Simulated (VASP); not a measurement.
# B16N15 (a cell with a defect) in VASP: single point with LDA

Aim: the single point of B16N15 (a cell with a defect) with LDA.

All numbers are computed with VASP 6.6.1; they aren't measurements. Logs are shortened: lines on timing, memory, paths and dates and some standing lists are left out, and cuts for length are marked.

## 1. The cell of the first run

The cell holds a defect, 31 atoms: a = 6.277 Å, b = 6.277 Å, c = 6.277 Å, α = 109.47°, β = 109.47°, γ = 109.47°.

## 2. Single point, LDA, collinear spin

Input file INCAR:

```
SYSTEM = B16N15
PREC = Accurate
ENCUT = 520
EDIFF = 1E-6
ISMEAR = -1
SIGMA = 0.01
LREAL = Auto
LASPH = .TRUE.
NELM = 200
ALGO = Normal
ISIF = 2
LWAVE = .FALSE.
LCHARG = .FALSE.
ISPIN = 2
MAGMOM = 0.02 0 0 0 0 0.01 0 0.01 0.03 0.01 0 0 0.16 0 0.01 0 0.05 0 0 0 0 0 0 0.01 0 0 0.01 0.01 0.01 0.01 0.01
LORBIT = 11
NUPDOWN = 1.0
NBANDS = 86
GGA_COMPAT = .FALSE.
```

Input file KPOINTS:

```
Automatic mesh
0
Gamma
  1 1 1
  0.25 0.25 0.25
```

Input file POSCAR:

```
B16N15
1.0
   -3.6241103800      3.6241103800     -3.6241103800
    3.6241103800      3.6241103800      3.6241103800
    3.6241103800     -3.6241103800     -3.6241103800
B N
16 15
Direct
    0.0097818200      0.0044826900     -0.0107674500
   -0.0049544300      0.2526861500      0.7444646500
   -0.0021075800      0.5018816800      0.5000901700
    0.0308916800      0.7641115200      0.2632518000
    0.2500699100      0.0058655300      0.7419154400
    0.3339249800      0.3151280400      0.5679430500
    0.2488973800      0.4851879700      0.2497260000
    0.2387255000      0.7366956200     -0.0135561400
    0.4578310200     -0.0250500900      0.4685205500
    0.4915188100      0.2426924800      0.2153710200
    0.5061059200      0.5096263400      0.0103653100
    0.5025345100      0.7633917400      0.7507233600
    0.7266698100      0.0006140200      0.2444334000
    0.7508116200      0.2579577800     -0.0044110900
    0.7225431600      0.5071503000      0.7521359200
    0.7517201000      0.7554893100      0.5019382200
    0.2387446200      0.0617488400      0.3534002500
   -0.0018048700      0.2447671800      0.0025534600
   -0.0169687300      0.4946431000      0.7404796900
    0.0023019400      0.7570610200      0.4994533600
    0.2490226000     -0.0058725000     -0.0201785900
    0.2576844300      0.2662270000      0.7670663400
    0.2555342300      0.5092175400      0.5075624700
    0.2454080400      0.7116114800      0.2316545800
    0.4977780400      0.0094862900      0.7425486300
    0.5030812800      0.4963508200      0.2592207800
    0.4963358500      0.7529363100     -0.0021751800
    0.7423561300      0.0030580000      0.4934386800
    0.7443266600      0.2517301800      0.2474818700
    0.7600865600      0.5204569800      0.0146122800
    0.7563954800      0.7664746500      0.7606858000
```

Potentials or basis: VASP PAW LDA potentials, release 64 (B, N).

Started as:

```console
$ cat potpaw_LDA.64/B/POTCAR potpaw_LDA.64/N/POTCAR > POTCAR
$ mpirun -np 1 vasp_std > vasp.out
```

OUTCAR:

```text
SYSTEM = B16N15
   PREC = Accurate
   ENCUT = 520
   EDIFF = 1E-6
   ISMEAR = -1
   LREAL = Auto
   LASPH = .TRUE.
   NELM = 200
   ISIF = 2
   ISPIN = 2
   LORBIT = 11
   NUPDOWN = 1.0

 ion  position               nearest neighbor table
   1  0.010  0.004  0.989-  18 1.51  31 1.51  21 1.54
   2  0.995  0.253  0.744-  19 1.55  28 1.58  22 1.58  18 1.63
   3  0.998  0.502  0.500-  19 1.56  29 1.58  23 1.59  20 1.59
   4  0.031  0.764  0.263-  24 1.55  20 1.56  30 1.60  17 1.64
   5  0.250  0.006  0.742-  21 1.52  25 1.55  20 1.55  22 1.57
   6  0.334  0.315  0.568-  17 1.45  22 1.56  23 1.57  15 1.99
   7  0.249  0.485  0.250-  24 1.47  18 1.55  26 1.55  23 1.56
   8  0.239  0.737  0.986-  19 1.56  27 1.56  24 1.59  21 1.61
   9  0.458  0.975  0.469-  24 1.51  25 1.58  17 1.68  28 1.68
  10  0.492  0.243  0.215-  26 1.49  29 1.51  21 1.52
  11  0.506  0.510  0.010-  22 1.54  30 1.56  27 1.58  26 1.60
  12  0.503  0.763  0.751-  23 1.56  31 1.57  25 1.57  27 1.59
  13  0.727  0.001  0.244-  27 1.52  28 1.53  29 1.54
  14  0.751  0.258  0.996-  18 1.57  25 1.58  30 1.59  29 1.61
  15  0.723  0.507  0.752-  31 1.55  30 1.55  19 1.69   6 1.99
  16  0.752  0.755  0.502-  26 1.57  20 1.57  28 1.59  31 1.59
  17  0.239  0.062  0.353-   6 1.45   4 1.64   9 1.68
  18  0.998  0.245  0.003-   1 1.51   7 1.55  14 1.57   2 1.63
  19  0.983  0.495  0.740-   2 1.55   3 1.56   8 1.56  15 1.69
  20  0.002  0.757  0.499-   5 1.55   4 1.56  16 1.57   3 1.59
  21  0.249  0.994  0.980-   5 1.52  10 1.52   1 1.54   8 1.61
  22  0.258  0.266  0.767-  11 1.54   6 1.56   5 1.57   2 1.58
  23  0.256  0.509  0.508-  12 1.56   7 1.56   6 1.57   3 1.59
  24  0.245  0.712  0.232-   7 1.47   9 1.51   4 1.55   8 1.59
  25  0.498  0.009  0.743-   5 1.55  12 1.57  14 1.58   9 1.58
  26  0.503  0.496  0.259-  10 1.49   7 1.55  16 1.57  11 1.60
  27  0.496  0.753  0.998-  13 1.52   8 1.56  11 1.58  12 1.59
  28  0.742  0.003  0.493-  13 1.53   2 1.58  16 1.59   9 1.68
  29  0.744  0.252  0.247-  10 1.51  13 1.54   3 1.58  14 1.61
  30  0.760  0.520  0.015-  15 1.55  11 1.56  14 1.59   4 1.60
  31  0.756  0.766  0.761-   1 1.51  15 1.55  12 1.57  16 1.59

  LATTYP: Found a body centered cubic cell.
 ALAT       =     7.2482207600

  Lattice vectors:

 A1 = (  -3.6241103800,   3.6241103800,  -3.6241103800)
 A2 = (   3.6241103800,   3.6241103800,   3.6241103800)
 A3 = (   3.6241103800,  -3.6241103800,  -3.6241103800)

Analysis of symmetry for initial positions (statically):
=====================================================================
 Subroutine PRICEL returns:
 Original cell was already a primitive cell.

 Routine SETGRP: Setting up the symmetry group for a
 body centered cubic supercell.

 Subroutine GETGRP returns: Found  1 space group operations
 (whereof  1 operations were pure point group operations)
 out of a pool of 48 trial point group operations.

The static configuration has the point symmetry C_1 .

Analysis of symmetry for dynamics (positions and initial velocities):
=====================================================================
 Subroutine PRICEL returns:
 Original cell was already a primitive cell.

 Routine SETGRP: Setting up the symmetry group for a
 body centered cubic supercell.

 Subroutine GETGRP returns: Found  1 space group operations
 (whereof  1 operations were pure point group operations)
 out of a pool of 48 trial point group operations.

The dynamic configuration has the point symmetry C_1 .

Analysis of structural, dynamic, and magnetic symmetry:
=====================================================================
 Subroutine PRICEL returns:
 Original cell was already a primitive cell.

 Routine SETGRP: Setting up the symmetry group for a
 body centered cubic supercell.

 Subroutine GETGRP returns: Found  1 space group operations
 (whereof  1 operations were pure point group operations)
 out of a pool of 48 trial point group operations.

The overall configuration has the point symmetry C_1 .

 Subroutine INISYM returns: Found  1 space group operations
 (whereof  1 operations are pure point group operations),
 and found     1 'primitive' translations

----------------------------------------------------------------------------------------

[... 111 lines left out ...]
   dimension x,y,z NGX =    48 NGY =   48 NGZ =   48
   dimension x,y,z NGXF=    96 NGYF=   96 NGZF=   96
   ions per type =              16  15
   NGX,Y,Z   is equivalent  to a cutoff of  12.71, 12.71, 12.71 a.u.
   NGXF,Y,Z  is equivalent  to a cutoff of  25.42, 25.42, 25.42 a.u.
 SYSTEM =  B16N15
   PREC   = accura    normal or accurate (medium, high low for compatibility)
   ISTART =      0    job   : 0-new  1-cont  2-samecut
   ICHARG =      2    charge: 1-file 2-atom 10-const
   ISPIN  =      2    spin polarized calculation?
   LNONCOLLINEAR =      F non collinear calculations
   LSORBIT =      F    spin-orbit coupling
   LASPH  =      T    aspherical Exc in radial PAW
   ENCUT  =  520.0 eV  38.22 Ry    6.18 a.u.  11.67 11.67 11.67*2*pi/ulx,y,z
   NELM   =    200;   NELMIN=  2; NELMDL= -5     # of ELM steps
   EDIFF  = 0.1E-05   stopping-criterion for ELM
   LREAL  =      T    real-space projection
   EDIFFG = 0.1E-04   stopping-criterion for IOM
   NSW    =      0    number of steps for IOM
   IBRION =     -1    ionic relax: 0-MD 1-quasi-New 2-CG
   NFREE  =      0    steps in history (QN), initial steepest desc. (CG)
   ISIF   =      2    stress and relaxation
   ISYM   =      2    0-nonsym 1-usesym 2-fastsym
   POTIM  = 0.5000    time-step for ionic-motion
   TEBEG  =    0.0;   TEEND  =   0.0 temperature during run
   PSTRESS=    0.0 pullay stress
   NELECT =     123.0000    total number of electrons
   NUPDOWN=       1.0000    fix difference up-down
   EMIN   =  10.00;   EMAX   =-10.00  energy-range for DOS
   EFERMI =   0.00;   METHOD = LEGACY
   ISMEAR =    -1;   SIGMA  =   0.01  broadening in eV -4-tet -1-fermi 0-gaus
   EFERMI_NEDOS =   21; number of points for ismear=-14 and -15
   IALGO  =     38    algorithm
   IMIX   =      4    mixing-type and parameters
     AMIX     =   0.40;   BMIX     =  1.00
     AMIX_MAG =   1.60;   BMIX_MAG =  1.00
  volume/ion in A,a.u.               =       6.14        41.45
  Fermi-wavevector in a.u.,A,eV,Ry     =   1.415213  2.674365 27.250124  2.002828
  Thomas-Fermi vector in A             =   2.536675
   LORBIT       =     11    0 simple, 1 ext, 2 COOP (PROOUT), +10 PAW based schemes
   GGA     = CA    functional components
   LHFCALC =     F    Hartree Fock is set to
   AEXX    =    0.0000 exact exchange contribution
   IVDW    =     0    specifies the selected vdW correction
   LEPSILON=     F    determine dielectric tensor
   LRPA    =     F    only Hartree local field effects (RPA)
 spin polarized calculation
  energy-cutoff  :      520.00
  volume of cell :      190.40
 maximum number of plane-waves:      5072
 NGX is ok and might be reduce to    48

 number of electron     122.9999999 magnetization       1.0000016

 Free energy of the ion-electron system (eV)
  ---------------------------------------------------
  ext. energy  EPLUGINS =         0.00000000
  ---------------------------------------------------
  free energy    TOTEN  =      -286.56187641 eV

  energy without entropy =     -286.56187641  energy(sigma->0) =     -286.56187641

 E-fermi :   8.1735     XC(G=0): -12.8798

 val. band max:        9.2938788653   @ k =   0.2500   0.2500   0.2500
 cond. band min:       9.9916273533   @ k =   0.2500   0.2500   0.2500
 fundamental gap:      0.6977484880
 Fermi energy:         9.5827155183

 spin component 1

 k-point     1 :       0.2500    0.2500    0.2500
  band No.  band energies     occupation
      1     -11.9222      1.00000
      2     -11.8560      1.00000
      3     -11.3971      1.00000
      4     -11.1250      1.00000
      5      -9.0279      1.00000
      6      -8.8333      1.00000
[... 65 lines left out ...]
     72      14.5869      0.00000
     73      14.7996      0.00000
 Fermi energy:         8.1734778309

 spin component 2

 k-point     1 :       0.2500    0.2500    0.2500
  band No.  band energies     occupation
      1     -11.8984      1.00000
      2     -11.8378      1.00000
      3     -11.3650      1.00000
      4     -11.0862      1.00000
      5      -9.0062      1.00000
      6      -8.8051      1.00000
[... 65 lines left out ...]
     72      14.6714      0.00000
     73      14.8456      0.00000
 [bands above 73 left out]

------------------------ aborting loop because EDIFF is reached ----------------------------------------

  FORCE on cell =-STRESS in cart. coord.  units (eV):
  Direction    XX          YY          ZZ          XY          YZ          ZX
  --------------------------------------------------------------------------------------
  -------------------------------------------------------------------------------------
  Total       10.3339281    -17.6782488    -19.3250732      4.4333417      7.8634303     -5.9433083
  in kB       86.9584474   -148.7597988   -162.6175784     37.3059020     66.1695809    -50.0120434
  external PRESSURE =     -74.8063099 kB  Pullay stress =       0.0000000 kB

 VOLUME and BASIS-vectors are now :
 -----------------------------------------------------------------------------
  energy-cutoff  :      520.00
  volume of cell :      190.40
      direct lattice vectors                 reciprocal lattice vectors
    -3.624110380  3.624110380 -3.624110380     0.000000000  0.137964893 -0.137964893
     3.624110380  3.624110380  3.624110380     0.137964893  0.137964893  0.000000000
     3.624110380 -3.624110380 -3.624110380     0.137964893  0.000000000 -0.137964893

 POSITION                                       TOTAL-FORCE (eV/Angst)
 -----------------------------------------------------------------------------------
      3.56588     -3.53339     -3.60429        -0.014319      0.008756      0.071090
      0.00763      1.82390     -5.38841         0.018007     -0.015880     -0.015043
      0.01478      3.62296     -3.60998        -0.009655      0.009006      0.021521
      3.61132      1.92713      1.70322        -0.028573     -0.041633     -0.020502
      1.80376     -1.76125     -3.57381         0.009401     -0.027934     -0.014959
      1.99017      0.29395     -2.12641         0.021093     -0.162844      0.164615
[... 23 lines left out ...]
     -0.81549      4.58787     -0.92140        -0.046724     -0.053020      0.047672
      2.79334      2.76224     -2.72028        -0.044085     -0.031731      0.052680
 -----------------------------------------------------------------------------------
    total drift:                               -0.003538      0.000151     -0.006695

  FREE ENERGIE OF THE ION-ELECTRON SYSTEM (eV)
  ---------------------------------------------------
  free  energy   TOTEN  =      -286.5618764064 eV

  energy  without entropy=     -286.5618764064  energy(sigma->0) =     -286.56187641

 total charge

# of ion       s       p       d       tot
------------------------------------------
    1        0.671   1.291   0.000   1.962
    2        0.658   1.322   0.000   1.980
    3        0.660   1.331   0.000   1.991
    4        0.651   1.310   0.000   1.962
    5        0.685   1.430   0.000   2.115
    6        0.691   1.381   0.000   2.072
[... 23 lines left out ...]
   30        1.199   2.704   0.000   3.903
   31        1.201   2.741   0.000   3.943
--------------------------------------------------
tot         28.754  62.244   0.000  90.998

 magnetization (x)

# of ion       s       p       d       tot
------------------------------------------
    1        0.006   0.030   0.000   0.035
    2        0.002   0.005   0.000   0.007
    3        0.001   0.004   0.000   0.005
    4       -0.000   0.000   0.000  -0.000
    5        0.000   0.000   0.000   0.000
    6        0.005   0.018   0.000   0.023
[... 23 lines left out ...]
   30        0.001   0.006   0.000   0.007
   31        0.001   0.007   0.000   0.008
--------------------------------------------------
tot          0.097   0.478   0.000   0.575
```

Run time: 83 s. Hardware: 1 thread of Intel Xeon (Emerald Rapids), shared host; peak memory 0.28 GiB.

What came out:

```yaml
Free_energy: -286.5619 eV
Pressure: -7.5 GPa
Largest_force: 0.275 eV/Å
Net_moment: 1.00 μB per cell
Site_moments: B +0.04, +0.01, -0.00, +0.00, +0.02, +0.05, +0.26 (each value once); N +0.06, +0.01, +0.00, -0.00 (each value once) μB
Valence_electrons_inside_the_program's_atomic_spheres: B 1.96, 1.98, 1.99, 2.12, 2.07, 2.16, 2.00, 1.92, 2.03, 2.02, 2.01, 1.97, 1.94 (each value once); N 3.84, 3.93, 3.89, 3.92, 3.97, 3.94, 4.02, 3.95, 3.88, 3.90 (each value once)
```

Forces on the atoms (eV/Å):
```
B   -0.014  0.009  0.071
B    0.018 -0.016 -0.015
B   -0.010  0.009  0.022
B   -0.029 -0.042 -0.021
B    0.009 -0.028 -0.015
B    0.021 -0.163  0.165
B    0.001  0.013  0.025
B    0.023 -0.002  0.018
B   -0.036 -0.068 -0.029
B   -0.036  0.034  0.025
B    0.008 -0.021 -0.011
B   -0.008  0.019  0.015
B    0.143 -0.155  0.137
B    0.013  0.015 -0.017
B    0.096  0.187 -0.178
B    0.010 -0.023  0.003
N    0.047  0.003 -0.164
N   -0.020  0.042  0.017
N   -0.017  0.032 -0.035
N   -0.011  0.022 -0.040
N   -0.011  0.029  0.008
N   -0.017  0.055 -0.049
N    0.009  0.061 -0.047
N    0.049  0.016  0.000
N   -0.006 -0.050  0.019
N   -0.023  0.015  0.040
N    0.003  0.044 -0.046
N   -0.071  0.017 -0.023
N   -0.055  0.028  0.025
N   -0.047 -0.053  0.048
N   -0.044 -0.032  0.053
```

Caveat: the k points lie up to 1.23 Å⁻¹ apart, too coarse for converged energies, forces and pressures; the total moment is fixed, so each spin has its own Fermi level and the state may be an excited one.
